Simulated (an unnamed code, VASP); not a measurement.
ZnO, level by level in two programs

```
Zn O
1.0
     3.22750    0.00000    0.00000
    -1.61375    2.79510    0.00000
     0.00000    0.00000    5.17077
Zn O
2 2
Cartesian
  1.6137 0.9317 0.0000
  0.0000 1.8634 2.5854
  0.0000 1.8634 4.5452
  1.6137 0.9317 1.9598
```

Single points on this cell with VASP 6.6.1 and the unnamed code. Each row is one pair of runs. Alike in all rows: spin: off; k mesh: 9 × 9 × 5; smearing: fermi-dirac, width 0.05 eV; VASP's potentials, cutoff: VASP PAW PBE potentials, release 64 (Zn, O_h), 1340 eV; the unnamed code's potentials, cutoff: unnamed-code PAW, 420 eV.

| level | gap on the k mesh at the Fermi level (eV), VASP | gap on the k mesh at the Fermi level (eV), the unnamed code | least direct gap on the mesh (eV), VASP | least direct gap on the mesh (eV), the unnamed code | pressure (GPa), VASP | pressure (GPa), the unnamed code |
| --- | --- | --- | --- | --- | --- | --- |
| RPBE+D3(BJ) | 0.91 | 0.93 | 0.91 | 0.93 | -1.9 | -3.0 |
| PBE+D3(BJ) | 0.82 | 0.83 | 0.82 | 0.83 | 5.9 | 4.9 |
| BLYP+D3(BJ) | 1.00 | 0.99 | 1.00 | 0.99 | 6.9 | 6.0 |
| revPBE+D4 | 0.89 | 0.90 | 0.89 | 0.90 | 5.0 | 3.9 |

Gap on the k mesh at the fermi level (eV): the two programs differ by at most 0.022; least direct gap on the mesh (eV): the two programs differ by at most 0.022; pressure (GPa): the two programs differ by at most 1.09.

Noted on the unnamed code's runs: odd divisions of the mesh miss points on the zone boundary, where band edges often lie, so the gap on the mesh can be too wide.

Wall times: PBE+D3(BJ) single point in the unnamed code, 0.88 s on 2 threads. Between them, the runs used 1 to 2 threads of various AMD EPYC, Arm Neoverse and Intel Xeon processors. The times give a sense of scale, and aren't a controlled comparison. The hosts were shared with other jobs. The unnamed code was a development build.
